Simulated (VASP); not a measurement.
A run of VASP 6.6.1:

POSCAR

```
W
1.0
   -1.5922712529      1.5922712529      1.5922712529
    1.5922712529     -1.5922712529      1.5922712529
    1.5922712529      1.5922712529     -1.5922712529
W
1
Direct
    0.0000000000      0.0000000000      0.0000000000
```

Contents of INCAR.step1:

```
SYSTEM = W
ALGO = Normal
EDIFF = 1E-7
ENCUT = 520
GGA = PE
ISIF = 2
ISMEAR = -1
LASPH = .TRUE.
LCHARG = .TRUE.
LMAXMIX = 4
LREAL = .FALSE.
LWAVE = .FALSE.
NBANDS = 13
NELM = 100
PREC = Accurate
SIGMA = 0.08
```

KPOINTS.step1

```
k-points
0
G
  14 14 14
  0 0 0
```

File INCAR.step2:

```
SYSTEM = W
ALGO = Normal
EDIFF = 1E-7
ENCUT = 520
GGA = PE
ICHARG = 11
ISIF = 2
ISMEAR = -5
LASPH = .TRUE.
LCHARG = .FALSE.
LMAXMIX = 4
LORBIT = 11
LREAL = .FALSE.
LWAVE = .FALSE.
NBANDS = 13
NEDOS = 2001
NELM = 100
PREC = Accurate
SIGMA = 0.08
```

File KPOINTS.step2:

```
k-points
0
G
  21 21 21
  0 0 0
```

Potentials or basis: VASP PAW PBE potentials, release 64 (W_sv).

Run with:

```console
$ cat potpaw_PBE.64/W_sv/POTCAR > POTCAR
$ cp INCAR.step1 INCAR
$ cp KPOINTS.step1 KPOINTS
$ mpirun -np 1 vasp_std > vasp.out
$ cp INCAR.step2 INCAR
$ cp KPOINTS.step2 KPOINTS
$ mpirun -np 1 vasp_std > vasp.out
```

Hardware: 1 thread of Intel(R) Xeon(R) 6975P-C (Granite Rapids), with other jobs on the host.

How long does it take, and how much memory?

It took 23 s on 1 thread of Intel(R) Xeon(R) 6975P-C (Granite Rapids), on a shared host, peak memory 0.19 GiB. Counts: k points 286.
